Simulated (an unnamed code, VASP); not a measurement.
# One calculation of Tl, two programs

```xyz
1
Lattice="-1.8828 1.8828 1.9992 1.8828 -1.8828 1.9992 1.8828 1.8828 -1.9992" Properties=species:S:1:pos:R:3 pbc="T T T"
Tl    0.0000    0.0000    0.0000
```

Change from the starting cell: strain -0.030 along x and y, +0.030 along z, atoms carried along.

Alike in both runs: task single point; functional PBEsol; k mesh 18 × 18 × 18; occupations gaussian, width 0.15 eV; no spin polarisation.

|  | VASP | unnamed code |
| --- | --- | --- |
| version | VASP 6.6.1 | unnamed code |
| potentials or method | VASP PAW PBE potentials, release 64 (Tl_d) | scalar-relativistic, plane waves, PAW |
| plane-wave cutoff (eV) | 520 | 420 |
| valence electrons in the cell | 13 | 13 |

```tsv
	VASP	unnamed code	unnamed code less VASP
gap on the k mesh at the Fermi level (eV)	none	none	-
pressure (GPa)	0.3	0.3	+0.04
traceless stress, the component that is largest in VASP (GPa)	-0.42	-0.42	0.000
```

VASP's potentials were made for PBE, not for PBEsol. A gap of «none» marks a metal or a gap that the smearing closes.

Neither program's run includes spin-orbit coupling.

Run times:

|  | VASP | unnamed code |
| --- | --- | --- |
| wall time | not given | 8 s |
| run on | 1 core | 1 thread |
| processor | Intel Xeon 6975P-C (Granite Rapids) | Arm Neoverse V1 |
| launch command | `mpirun -np 1 vasp_std > vasp.out` | `dft run input.yaml --threads 1 --pin off --max-ram 2560MiB --backend cpu --events-out ev --progress --plain --runs-dir out` |

Each run was timed once on a shared host, so it is rough. A run may also have computed things that aren't shown. The unnamed code was a development build.
